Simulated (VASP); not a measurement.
# TaTe (Pm-3m) in VASP: notebook, part 2 of 2

VASP 6.6.1.

## (3) Single point, PBE

Input file INCAR:

```
  ALGO = Normal
  EDIFF = 1E-6
  ENCUT = 500
  GGA = PE
  GGA_COMPAT = F
  ISIF = 2
  ISMEAR = 0
  LASPH = T
  LCHARG = F
  LREAL = F
  LWAVE = F
  NBANDS = 16
  NELM = 120
  PREC = Accurate
  SIGMA = 0.03
```

Input file KPOINTS:

```
k-points
0
Gamma
  7 7 7
```

Input file POSCAR:

```
TaTe
1.0
    3.6169455900      0.0000000000      0.0000000000
    0.0000000000      3.6169455900      0.0000000000
    0.0000000000      0.0000000000      3.6169455900
Ta Te
1 1
Direct
    0.0000000000      0.0000000000      0.0000000000
    0.5000000000      0.5000000000      0.5000000000
```

Potentials or basis: VASP PAW PBE potentials, release 64 (Ta_pv, Te).

Command:

```
> cat potpaw_PBE.64/Ta_pv/POTCAR potpaw_PBE.64/Te/POTCAR > POTCAR
> mpirun -np 1 vasp_std > vasp.out
```

OUTCAR:

```text
EDIFF = 1E-6
   ENCUT = 500
   GGA = PE
   ISIF = 2
   ISMEAR = 0
   LASPH = T
   LREAL = F
   NELM = 120
   PREC = Accurate

 ion  position               nearest neighbor table
   1  0.000  0.000  0.000-   2 3.13   2 3.13   2 3.13   2 3.13   2 3.13   2 3.13   2 3.13   2 3.13

   2  0.500  0.500  0.500-   1 3.13   1 3.13   1 3.13   1 3.13   1 3.13   1 3.13   1 3.13   1 3.13

  LATTYP: Found a simple cubic cell.
 ALAT       =     3.6169455900

  Lattice vectors:

 A1 = (   3.6169455900,   0.0000000000,   0.0000000000)
 A2 = (   0.0000000000,   3.6169455900,   0.0000000000)
 A3 = (   0.0000000000,   0.0000000000,   3.6169455900)

Analysis of symmetry for initial positions (statically):
=====================================================================
 Subroutine PRICEL returns:
 Original cell was already a primitive cell.

 Routine SETGRP: Setting up the symmetry group for a
 simple cubic supercell.

 Subroutine GETGRP returns: Found 48 space group operations
 (whereof 48 operations were pure point group operations)
 out of a pool of 48 trial point group operations.

The static configuration has the point symmetry O_h .

Analysis of symmetry for dynamics (positions and initial velocities):
=====================================================================
 Subroutine PRICEL returns:
 Original cell was already a primitive cell.

 Routine SETGRP: Setting up the symmetry group for a
 simple cubic supercell.

 Subroutine GETGRP returns: Found 48 space group operations
 (whereof 48 operations were pure point group operations)
 out of a pool of 48 trial point group operations.

The dynamic configuration has the point symmetry O_h .

 Subroutine INISYM returns: Found 48 space group operations
 (whereof 48 operations are pure point group operations),
 and found     1 'primitive' translations

[... 106 lines left out ...]
   IALGO  =     38    algorithm
   IMIX   =      4    mixing-type and parameters
     AMIX     =   0.40;   BMIX     =  1.00
     AMIX_MAG =   1.60;   BMIX_MAG =  1.00
  volume/ion in A,a.u.               =      23.66       159.66
  Fermi-wavevector in a.u.,A,eV,Ry     =   1.163811  2.199284 18.428496  1.354456
  Thomas-Fermi vector in A             =   2.300356
   LORBIT       =      0    0 simple, 1 ext, 2 COOP (PROOUT), +10 PAW based schemes
   GGA     = PE    functional components
   LHFCALC =     F    Hartree Fock is set to
   AEXX    =    0.0000 exact exchange contribution
   IVDW    =     0    specifies the selected vdW correction
   LEPSILON=     F    determine dielectric tensor
   LRPA    =     F    only Hartree local field effects (RPA)
 non-spin polarized calculation
 Gauss-broadening in eV      SIGMA  =   0.03
  energy-cutoff  :      500.00
  volume of cell :       47.32
 maximum number of plane-waves:      1225
 NGX is ok and might be reduce to    28
   NGX = 13   NGY = 13   NGZ = 13

 number of electron      17.0000002 magnetization

 Free energy of the ion-electron system (eV)
  ---------------------------------------------------
  ext. energy  EPLUGINS =         0.00000000
  ---------------------------------------------------
  free energy    TOTEN  =       -14.10926823 eV

  energy without entropy =      -14.10740876  energy(sigma->0) =      -14.10833850

 E-fermi :   7.8075     XC(G=0): -11.0941

 val. band max:        7.7632410450   @ k =   0.4286   0.4286   0.1429
 cond. band min:       7.8130395568   @ k =   0.4286   0.4286   0.1429
 fundamental gap:      0.0497985118
 Fermi energy:         7.8074939276

 k-point     1 :       0.0000    0.0000    0.0000
  band No.  band energies     occupation
      1     -27.6090      2.00000
      2     -27.6090      2.00000
      3     -27.6090      2.00000
      4      -5.9795      2.00000
      5       5.5485      2.00000
      6       5.5485      2.00000
[... 357 lines left out ...]
      3     -27.6620      2.00000
      4      -3.0189      2.00000
      5       2.1812      2.00000
      6       2.1812      2.00000
[... 8 lines left out ...]
     15      12.2115      0.00000
     16      13.1769      0.00000

------------------------ aborting loop because EDIFF is reached ----------------------------------------

  FORCE on cell =-STRESS in cart. coord.  units (eV):
  Direction    XX          YY          ZZ          XY          YZ          ZX
  --------------------------------------------------------------------------------------
  -------------------------------------------------------------------------------------
  Total       -4.8949348     -4.8949348     -4.8949348      0.0000000      0.0000000      0.0000000
  in kB     -165.7416165   -165.7416165   -165.7416165      0.0000000      0.0000000      0.0000000
  external PRESSURE =    -165.7416165 kB  Pullay stress =       0.0000000 kB

 VOLUME and BASIS-vectors are now :
 -----------------------------------------------------------------------------
  energy-cutoff  :      500.00
  volume of cell :       47.32
      direct lattice vectors                 reciprocal lattice vectors
     3.616945590  0.000000000  0.000000000     0.276476374  0.000000000  0.000000000
     0.000000000  3.616945590  0.000000000     0.000000000  0.276476374  0.000000000
     0.000000000  0.000000000  3.616945590     0.000000000  0.000000000  0.276476374

 POSITION                                       TOTAL-FORCE (eV/Angst)
 -----------------------------------------------------------------------------------
      0.00000      0.00000      0.00000         0.000000      0.000000      0.000000
      1.80847      1.80847      1.80847         0.000000      0.000000      0.000000
 -----------------------------------------------------------------------------------
    total drift:                               -0.000000      0.000000     -0.000000

  FREE ENERGIE OF THE ION-ELECTRON SYSTEM (eV)
  ---------------------------------------------------
  free  energy   TOTEN  =       -14.1092682336 eV

  energy  without entropy=      -14.1074087623  energy(sigma->0) =      -14.10833850
```

OSZICAR:

```text
N       E                     dE             d eps       ncg     rms          rms(c)
DAV:   1     0.986866895429E+02    0.98687E+02   -0.78925E+03   640   0.908E+02
DAV:   2    -0.118730624279E+02   -0.11056E+03   -0.10582E+03   872   0.244E+02
DAV:   3    -0.147864502139E+02   -0.29134E+01   -0.28940E+01   736   0.369E+01
DAV:   4    -0.148121896438E+02   -0.25739E-01   -0.25738E-01   848   0.392E+00
DAV:   5    -0.148126971983E+02   -0.50755E-03   -0.50755E-03   768   0.525E-01    0.947E+00
DAV:   6    -0.141583812325E+02    0.65432E+00   -0.11338E+00   680   0.821E+00    0.430E+00
DAV:   7    -0.141182587028E+02    0.40123E-01   -0.10073E-01   736   0.195E+00    0.183E+00
DAV:   8    -0.141092655182E+02    0.89932E-02   -0.26102E-02   704   0.881E-01    0.408E-01
DAV:   9    -0.141092526295E+02    0.12889E-04   -0.77984E-04   824   0.186E-01    0.302E-01
DAV:  10    -0.141092663565E+02   -0.13727E-04   -0.21709E-04   688   0.122E-01    0.478E-02
DAV:  11    -0.141092690749E+02   -0.27185E-05   -0.17082E-05   824   0.342E-02    0.191E-02
DAV:  12    -0.141092682336E+02    0.84130E-06   -0.14557E-06   584   0.784E-03
   1 F= -.14109268E+02 E0= -.14108338E+02  d E =-.185947E-02
```

Run time: 8.7 s. Hardware: 1 thread of AMD EPYC 9R14 (Zen 4), shared host; peak memory 0.13 GiB.

What came out:

```yaml
Free_energy: -14.1093 eV
Pressure: -16.6 GPa
```

Caveat: spin-orbit coupling is left out, which moves the levels of the heavy elements.

## (4) Relaxation of cell and atoms, PBEsol+D3(BJ)

Input file INCAR:

```
SYSTEM = TaTe
PREC = Accurate
ENCUT = 500
EDIFF = 1E-7
ISMEAR = -1
SIGMA = 0.05
LREAL = .False.
LASPH = .True.
NELM = 120
ALGO = Normal
ISIF = 3
LWAVE = .False.
LCHARG = .False.
GGA = PS
IVDW = 12
IBRION = 2
NSW = 60
EDIFFG = -0.01
GGA_COMPAT = .False.
NELMIN = 4
```

Input file KPOINTS:

```
Automatic mesh
0
Gamma
  7 7 7
  0 0 0
```

POSCAR is that of step 3.

Potentials or basis: VASP PAW PBE potentials, release 64 (Ta_pv, Te).

Command:

```
> cat potpaw_PBE.64/Ta_pv/POTCAR potpaw_PBE.64/Te/POTCAR > POTCAR
> mpirun -np 1 vasp_std > vasp.out
```

OUTCAR:

```text
SYSTEM = TaTe
   PREC = Accurate
   ENCUT = 500
   EDIFF = 1E-7
   ISMEAR = -1
   LREAL = .False.
   LASPH = .True.
   NELM = 120
   ISIF = 3
   GGA = PS
   IVDW = 12
   IBRION = 2
   NSW = 60
   EDIFFG = -0.01
   NELMIN = 4
 IVDW          = 12

 ion  position               nearest neighbor table
   1  0.000  0.000  0.000-   2 3.13   2 3.13   2 3.13   2 3.13   2 3.13   2 3.13   2 3.13   2 3.13

   2  0.500  0.500  0.500-   1 3.13   1 3.13   1 3.13   1 3.13   1 3.13   1 3.13   1 3.13   1 3.13

  LATTYP: Found a simple cubic cell.
 ALAT       =     3.6169455900

  Lattice vectors:

 A1 = (   3.6169455900,   0.0000000000,   0.0000000000)
 A2 = (   0.0000000000,   3.6169455900,   0.0000000000)
 A3 = (   0.0000000000,   0.0000000000,   3.6169455900)

Analysis of symmetry for initial positions (statically):
=====================================================================
 Subroutine PRICEL returns:
 Original cell was already a primitive cell.

 Routine SETGRP: Setting up the symmetry group for a
 simple cubic supercell.

 Subroutine GETGRP returns: Found 48 space group operations
 (whereof 48 operations were pure point group operations)
 out of a pool of 48 trial point group operations.

The static configuration has the point symmetry O_h .

Analysis of symmetry for dynamics (positions and initial velocities):
=====================================================================
 Subroutine PRICEL returns:
 Original cell was already a primitive cell.

 Routine SETGRP: Setting up the symmetry group for a
 simple cubic supercell.

 Subroutine GETGRP returns: Found 48 space group operations
 (whereof 48 operations were pure point group operations)
 out of a pool of 48 trial point group operations.

The dynamic configuration has the point symmetry O_h .

 Subroutine INISYM returns: Found 48 space group operations
 (whereof 48 operations are pure point group operations),
 and found     1 'primitive' translations

----------------------------------------------------------------------------------------

                                     Primitive cell

  volume of cell :      47.3180
[... 96 lines left out ...]
   NUPDOWN=      -1.0000    fix difference up-down
   EMIN   =  10.00;   EMAX   =-10.00  energy-range for DOS
   EFERMI =   0.00;   METHOD = LEGACY
   ISMEAR =    -1;   SIGMA  =   0.05  broadening in eV -4-tet -1-fermi 0-gaus
   EFERMI_NEDOS =   21; number of points for ismear=-14 and -15
   IALGO  =     38    algorithm
   IMIX   =      4    mixing-type and parameters
     AMIX     =   0.40;   BMIX     =  1.00
     AMIX_MAG =   1.60;   BMIX_MAG =  1.00
  volume/ion in A,a.u.               =      23.66       159.66
  Fermi-wavevector in a.u.,A,eV,Ry     =   1.163811  2.199284 18.428496  1.354456
  Thomas-Fermi vector in A             =   2.300356
   LORBIT       =      0    0 simple, 1 ext, 2 COOP (PROOUT), +10 PAW based schemes
   GGA     = PS    functional components
   LHFCALC =     F    Hartree Fock is set to
   AEXX    =    0.0000 exact exchange contribution
   IVDW    =    12    specifies the selected vdW correction
   LEPSILON=     F    determine dielectric tensor
   LRPA    =     F    only Hartree local field effects (RPA)
 conjugate gradient relaxation of ions
 non-spin polarized calculation
  energy-cutoff  :      500.00
  volume of cell :       47.32
 maximum number of plane-waves:      1225
 NGX is ok and might be reduce to    28
   NGX = 13   NGY = 13   NGZ = 13

--------------------------------------- Ionic step        1  -------------------------------------------

 number of electron      17.0000002 magnetization

 Free energy of the ion-electron system (eV)
  ---------------------------------------------------
  ext. energy  EPLUGINS =         0.00000000
  ---------------------------------------------------
  free energy    TOTEN  =       -15.21955308 eV

  energy without entropy =      -15.19584108  energy(sigma->0) =      -15.20769708

 E-fermi :   7.6388     XC(G=0): -11.1956

 val. band max:        7.6020844295   @ k =   0.4286   0.4286   0.1429
 cond. band min:       7.6497167478   @ k =   0.4286   0.4286   0.1429
 fundamental gap:      0.0476323183
 Fermi energy:         7.6387831668

 k-point     1 :       0.0000    0.0000    0.0000
  band No.  band energies     occupation
      1     -27.7125      2.00000
      2     -27.7125      2.00000
      3     -27.7125      2.00000
      4      -6.1420      2.00000
      5       5.3982      2.00000
      6       5.3982      2.00000
      7       6.0683      2.00000
      8       6.0683      2.00000
      9       6.0683      2.00000
     10       8.0467      0.00057
     11       8.6577      0.00000
     12       8.6577      0.00000
[... 442 lines left out ...]
--------------------------------------- Ionic step        5  -------------------------------------------

 number of electron      16.9999997 magnetization

 Free energy of the ion-electron system (eV)
  ---------------------------------------------------
  ext. energy  EPLUGINS =         0.00000000
  ---------------------------------------------------
  free energy    TOTEN  =       -15.87069572 eV

  energy without entropy =      -15.85637245  energy(sigma->0) =      -15.86353409

 E-fermi :  10.5960     XC(G=0): -12.3546

 val. band max:       10.5056713060   @ k =   0.1429   0.1429   0.0000
 cond. band min:      10.5992213085   @ k =   0.2857   0.1429   0.1429
 fundamental gap:      0.0935500025
 Fermi energy:        10.5960480621

 k-point     1 :       0.0000    0.0000    0.0000
  band No.  band energies     occupation
      1     -24.2043      2.00000
      2     -24.2043      2.00000
      3     -24.2043      2.00000
      4      -4.9383      2.00000
      5       7.3761      2.00000
      6       7.3761      2.00000
      7       9.1234      2.00000
      8       9.1234      2.00000
      9       9.1234      2.00000
     10      12.0484      0.00000
     11      12.0484      0.00000
     12      12.0484      0.00000
[... 316 lines left out ...]
  FREE ENERGIE OF THE ION-ELECTRON SYSTEM (eV)
  ---------------------------------------------------
  free  energy   TOTEN  =       -17.3399195481 eV

  energy  without entropy=      -17.3255962831  energy(sigma->0) =      -17.33275792

 reached required accuracy - stopping structural energy minimisation
```

OSZICAR:

```text
N       E                     dE             d eps       ncg     rms          rms(c)
DAV:   1     0.888691302871E+02    0.88869E+02   -0.83057E+03   480   0.121E+03
DAV:   2    -0.124341197058E+02   -0.10130E+03   -0.98739E+02   568   0.269E+02
DAV:   3    -0.159043843794E+02   -0.34703E+01   -0.33707E+01   620   0.458E+01
[... 56 lines left out ...]
DAV:   4    -0.158706908416E+02    0.56548E-04   -0.18549E-04   536   0.117E-01    0.402E-02
DAV:   5    -0.158706962474E+02   -0.54057E-05   -0.18433E-05   592   0.441E-02    0.103E-02
DAV:   6    -0.158706959820E+02    0.26532E-06   -0.35744E-06   520   0.160E-02    0.259E-03
DAV:   7    -0.158706957862E+02    0.19581E-06   -0.13857E-07   340   0.369E-03    0.169E-03
DAV:   8    -0.158706957195E+02    0.66685E-07   -0.15139E-08   252   0.121E-03
   5 F= -.17339920E+02 E0= -.17332758E+02  d E =-.974018E+00
```

CONTCAR:

```text
TaTe
   1.00000000000000
     3.3372977212030634    0.0000000000000000    0.0000000000000000
     0.0000000000000000    3.3372977212030634    0.0000000000000000
     0.0000000000000000    0.0000000000000000    3.3372977212030634
  Ta              Te
     1     1
Direct
     0.0000000000000000    0.0000000000000000    0.0000000000000000
     0.5000000000000000    0.5000000000000000    0.5000000000000000

  0.00000000E+00  0.00000000E+00  0.00000000E+00
  0.00000000E+00  0.00000000E+00  0.00000000E+00
```

Wall time 31 s (1 thread of AMD EPYC 9R14 (Zen 4), shared host); peak memory 0.15 GiB.

What came out:

```
Free energy                            : -17.3399 eV
Relaxed volume                         : 18.58 Å³/atom
Relaxed cell                           : a = 3.337 Å, b = 3.337 Å, c = 3.337 Å, α = 90.00°, β = 90.00°, γ = 90.00°
Space group after relaxing (to 0.05 Å) : Pm-3m (No. 221)
Energy gained by relaxing              : 487.0 meV/atom
Ionic steps                            : 5
Pressure after relaxing                : 0.0 GPa
Dispersion energy per atom             : -0.735 eV
```

The path:
| step | energy change (eV) | largest force (eV/Å) | pressure (GPa) | volume (Å³) |
| --- | --- | --- | --- | --- |
| 1 | 0.0000 | 0.0000 | -24.43 | 47.32 |
| 2 | 2.0264 | 0.0000 | 123.70 | 26.66 |
| 3 | -0.9644 | 0.0000 | -3.68 | 37.99 |
| 4 | -0.9726 | 0.0000 | -1.42 | 37.48 |
| 5 | -0.9740 | 0.0000 | 0.02 | 37.17 |

Final structure:
```cif
data_structure
_symmetry_space_group_name_H-M 'P 1'
_symmetry_Int_Tables_number 1
_cell_length_a 3.3373
_cell_length_b 3.3373
_cell_length_c 3.3373
_cell_angle_alpha 90.000
_cell_angle_beta 90.000
_cell_angle_gamma 90.000
_cell_volume 37.17
loop_
_atom_site_label
_atom_site_type_symbol
_atom_site_fract_x
_atom_site_fract_y
_atom_site_fract_z
_atom_site_occupancy
Ta1 Ta 0.00000 0.00000 0.00000 1
Te1 Te 0.50000 0.50000 0.50000 1
```

Levels at points of the mesh, in eV from the Fermi level:
```
           k point  band 6  band 7  band 8  band 9  band 10  band 11
(0.00, 0.00, 0.00)   -3.22   -1.47   -1.47   -1.47     1.45     1.45
```

Caveat: the volume moved by over 15 % at a fixed basis, so the end points are rough; the PAW data sets were made with another functional, which shifts forces and pressure a little; spin-orbit coupling is left out, which moves the levels of the heavy elements; pairwise dispersion overbinds metals, which lowers pressure and volume.

## (5) Relaxation of cell and atoms, PBEsol+D4

Edit INCAR of step 4 so:

```diff
@@ -14,3 +14,3 @@
 GGA = PS
-IVDW = 12
+IVDW = 13
 IBRION = 2
```

Input file KPOINTS:

```
regular mesh
0
Gamma
  7 7 7
  0 0 0
```

POSCAR is that of step 4.

Command:

```
> cat potpaw_PBE.64/Ta_pv/POTCAR potpaw_PBE.64/Te/POTCAR > POTCAR
> mpirun -np 1 vasp_std > vasp.out
```

Wall time 32 s (1 thread of AMD EPYC 9R14 (Zen 4), shared host); peak memory 0.14 GiB.

The run converged. Its results:

```
Free energy                            : -16.5080 eV
Relaxed volume                         : 19.00 Å³/atom
Relaxed cell                           : a = 3.362 Å, b = 3.362 Å, c = 3.362 Å, α = 90.00°, β = 90.00°, γ = 90.00°
Space group after relaxing (to 0.05 Å) : Pm-3m (No. 221)
Energy gained by relaxing              : 395.2 meV/atom
Ionic steps                            : 5
Pressure after relaxing                : 0.0 GPa
Dispersion energy per atom             : -0.307 eV
```

The path:
```
step  energy change (eV)  largest force (eV/Å)  pressure (GPa)  volume (Å³)
   1              0.0000                0.0000          -22.04        47.32
   2              1.4006                0.0000           94.96        28.35
   3             -0.7847                0.0000           -2.75        38.66
   4             -0.7897                0.0000           -0.96        38.23
   5             -0.7905                0.0000            0.01        38.00
```

Final structure:
```xyz
2
Lattice="3.3621 0.0000 0.0000 0.0000 3.3621 0.0000 0.0000 0.0000 3.3621" Properties=species:S:1:pos:R:3 pbc="T T T"
Ta    0.0000    0.0000    0.0000
Te    1.6810    1.6810    1.6810
```

Levels at points of the mesh, in eV from the Fermi level:
| k point | band 5 | band 6 | band 7 | band 8 | band 9 | band 10 | band 11 | band 12 |
| --- | --- | --- | --- | --- | --- | --- | --- | --- |
| (0.00, 0.00, 0.00) | -3.12 | -3.12 | -1.49 | -1.49 | -1.49 | 1.41 | 1.41 | 1.41 |

Caveat: the volume moved by over 15 % at a fixed basis, so the end points are rough; the PAW data sets were made with another functional, which shifts forces and pressure a little; spin-orbit coupling is left out, which moves the levels of the heavy elements; pairwise dispersion overbinds metals, which lowers pressure and volume.

## (6) Overview

| task | level | cell | smearing | gap on the mesh (eV) | pressure (GPa) | relaxed volume (Å³/atom) |
| --- | --- | --- | --- | --- | --- | --- |
| single point | PBE | as given | gaussian 0.029 eV | none | -16.6 | - |
| single point | PBE | as given | gaussian 0.03 eV | none | -16.6 | - |
| relaxation of cell and atoms | PBEsol+D3(BJ) | relaxed | fermi-dirac 0.05 eV | none | 0.0 | 18.58 |
| relaxation of cell and atoms | PBEsol+D4 | relaxed | fermi-dirac 0.05 eV | none | 0.0 | 19.00 |

Alike in all rows: potentials or basis VASP PAW PBE potentials, release 64 (Ta_pv, Te); no spin polarisation; k mesh 7 × 7 × 7; cutoff (eV) 500.

Caveats: spin-orbit coupling is left out, which moves the levels of the heavy elements; the volume moved by over 15 % at a fixed basis, so the end points are rough (some runs); the PAW data sets were made with another functional, which shifts forces and pressure a little (some runs); pairwise dispersion overbinds metals, which lowers pressure and volume (some runs).

Absolute energies hang on the potentials; compare differences alone.
